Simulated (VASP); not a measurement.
Crystal: In3B2H3.

```
In B H
1.0
     5.14573    0.00000    0.00000
    -2.57287    4.45634    0.00000
     0.00000    0.00000    5.44651
In B H
3 2 3
Direct
  0.66667 0.33333 0.50000
  0.33333 0.66667 0.70392
  0.33333 0.66667 0.29608
  0.00000 0.00000 0.00000
  0.00000 0.00000 0.50000
  0.50860 0.49140 0.00000
  0.50860 0.01719 0.00000
  0.98281 0.49140 0.00000
```

The cell was generated, and may not be a known phase.

```yaml
Program: VASP 6.6.1
Task: relaxation of cell and atoms
Functional: PBE
Potentials_or_basis: VASP PAW PBE potentials, release 64 (In_d, B, H)
Cutoff: 500 eV
k_mesh: 3 × 3 × 2
Occupations: gaussian, width 0.15 eV
Spin: no spin polarisation
```

At the start: pressure 2.3 GPa; volume 15.61 Å³/atom.

Q: Where does the relaxation end?

A: Over 11 steps the energy falls by 280.6 meV/atom and the volume is 14.87 Å³/atom (-4.7 %); space group P-6m2 (No. 187, to 0.1 Å) before and after.

Step by step:
```tsv
step	energy change (eV)	largest force (eV/Å)	pressure (GPa)	volume (Å³)
1	0.0000	9.8858	2.34	124.89
2	-0.9247	5.8554	1.72	128.71
3	-2.1254	0.2683	-2.63	126.88
4	-2.1251	0.2788	-2.66	126.85
5	-2.2003	0.1491	-1.17	122.56
6	-2.2216	0.2669	0.22	119.22
7	-2.2218	0.2772	0.35	118.95
8	-2.2328	0.1094	0.14	118.77
9	-2.2333	0.2134	0.10	118.72
10	-2.2395	0.1230	-0.03	118.82
11	-2.2446	0.0285	-0.47	118.99
```

Final structure:
```
In B H
1.0
     4.87965    0.00000    0.00000
    -2.43982    4.22590    0.00000
     0.00000    0.00000    5.77052
In B H
3 2 3
Direct
  0.66667 0.33333 0.50000
  0.33333 0.66667 0.74965
  0.33333 0.66667 0.25035
  0.00000 0.00000 0.00000
  0.00000 0.00000 0.50000
  0.50560 0.49440 0.00000
  0.50560 0.01119 0.00000
  0.98881 0.49440 0.00000
```

Caveat: the k points lie up to 0.54 Å⁻¹ apart in the final cell, too coarse for converged energies and pressures of a metal.

The PBE cell relaxation behind this (8 atoms in its input) took 4 min on one MPI rank of Intel Xeon 8481C. Command: `mpirun -np 1 vasp_std > vasp.out`. The host was shared with other jobs, which can slow a run.
